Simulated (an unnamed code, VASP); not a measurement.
Two plane-wave programs on BN

```xyz
2
Lattice="0.0000 1.7899 1.7899 1.7899 0.0000 1.7899 1.7899 1.7899 0.0000" Properties=species:S:1:pos:R:3 pbc="T T T"
B     0.0000    0.0000    0.0000
N     0.8950    0.8950    0.8950
```

Alike in both runs: functional LDA; k mesh 12 × 12 × 12; occupations gaussian, width 0.02 eV; no spin polarisation.

The unnamed code relaxed the structure, and its values are those at the end. VASP's run is a single point on that final structure, the one shown.

```csv
,VASP,unnamed code
version,VASP 6.6.1,unnamed code
potentials or method,"VASP PAW LDA potentials, release 64 (B_h, N_h)","scalar-relativistic, plane waves, PAW"
plane-wave cutoff (eV),1330,420
valence electrons in the cell,8,8
```

```csv
,VASP,unnamed code,unnamed code less VASP
gap on the k mesh at the Fermi level (eV),4.38,4.39,+0.006
least direct gap on the mesh (eV),8.83,8.83,+0.002
pressure (GPa),0.9,0.0,-0.95
```

The unnamed code warns that its potentials were made for another functional, while VASP's fit it. LDA's correlation is that of Perdew and Zunger in VASP and of Perdew and Wang (1992) in the unnamed code.

Run times:

|  | unnamed code | VASP |
| --- | --- | --- |
| wall time | 1.1 s | not given |
| run on | 4 threads | 1 core |
| processor | Arm Neoverse V1 | Intel Xeon Platinum 8375C (Ice Lake) |
| launch command | `dft run input.yaml --threads 4 --pin off --max-ram 10240MiB --backend cpu --events-out ev --progress --plain --runs-dir out` | `mpirun -np 1 vasp_std > vasp.out` |

Each time is that of a single run on a shared host, so it is rough. The unnamed code's time covers its whole relaxation, of 2 steps. The unnamed code was a development build. These times show the scale of the cost.
